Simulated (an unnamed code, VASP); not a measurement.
# Two plane-wave programs on N

```
N
1.0
     4.08406    0.00000    0.00000
     0.00000    4.08406    0.00000
     0.00000    0.00000    5.34591
N
4
Direct
  0.90428 0.90428 0.00000
  0.59572 0.40428 0.50000
  0.09572 0.09572 0.00000
  0.40428 0.59572 0.50000
```

Alike in both runs: task single point; functional PBEsol; k mesh 6 × 6 × 4; occupations gaussian, width 0.05 eV; no spin polarisation.

|  | VASP | unnamed code |
| --- | --- | --- |
| version | VASP 6.6.1 | unnamed code |
| potentials or method | VASP PAW PBE potentials, release 64 (N_h) | scalar-relativistic, plane waves, PAW |
| plane-wave cutoff (eV) | 1330 | 420 |
| valence electrons in the cell | 20 | 20 |

```tsv
	VASP	unnamed code	unnamed code less VASP
gap on the k mesh at the Fermi level (eV)	6.88	6.88	-0.002
least direct gap on the mesh (eV)	7.08	7.08	-0.002
pressure (GPa)	-0.7	-0.8	-0.12
traceless stress, the component that is largest in VASP (GPa)	0.93	1.14	+0.217
rms of the force components (eV/Å)	0.399	0.497	+0.0977
```

VASP's potentials were made for PBE, not for PBEsol. Atom by atom the forces differ by 0.098 eV/Å (rms over components).
